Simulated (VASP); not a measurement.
Crystal: SnTe.

```
Sn Te
1.0
     0.00000    3.15085    3.15085
     3.15085    0.00000    3.15085
     3.15085    3.15085    0.00000
Sn Te
1 1
Direct
  0.00000 0.00000 0.00000
  0.50000 0.50000 0.50000
```

| Quantity | Value |
| --- | --- |
| Program | VASP 6.6.1 |
| Task | relaxation of cell and atoms |
| Functional | r2SCAN |
| Potentials or basis | VASP PAW PBE potentials, release 64 (Sn_d, Te) |
| Cutoff | 600 eV |
| k mesh | 9 × 9 × 9 |
| Occupations | fermi-dirac, width 0.1 eV |
| Spin | no spin polarisation |

At the start: pressure 1.5 GPa; volume 31.28 Å³/atom.

Problem. How do energy, volume and symmetry change on relaxing?

Solution. Over 3 steps the energy falls by 4.8 meV/atom and the volume is 32.30 Å³/atom (+3.3 %); space group Fm-3m (No. 225, to 0.1 Å) before and after.

The path:
| step | energy change (eV) | largest force (eV/Å) | pressure (GPa) | volume (Å³) |
| --- | --- | --- | --- | --- |
| 1 | 0.0000 | 0.0000 | 1.54 | 62.56 |
| 2 | -0.0084 | 0.0000 | -0.48 | 65.33 |
| 3 | -0.0095 | 0.0000 | 0.01 | 64.60 |

Final structure:
```
Sn Te
1.0
     0.00000    3.18475    3.18475
     3.18475    0.00000    3.18475
     3.18475    3.18475    0.00000
Sn Te
1 1
Direct
  0.00000 0.00000 0.00000
  0.50000 0.50000 0.50000
```

Caveat: the PAW data sets were made with another functional, which shifts forces and pressure a little.

The r2SCAN cell relaxation behind this (2 atoms in its input) took 9.4 min on one MPI rank of Intel Xeon 8259CL. Launch command: `mpirun -np 1 vasp_std > vasp.out`. The host was shared with other jobs, which can slow a run.
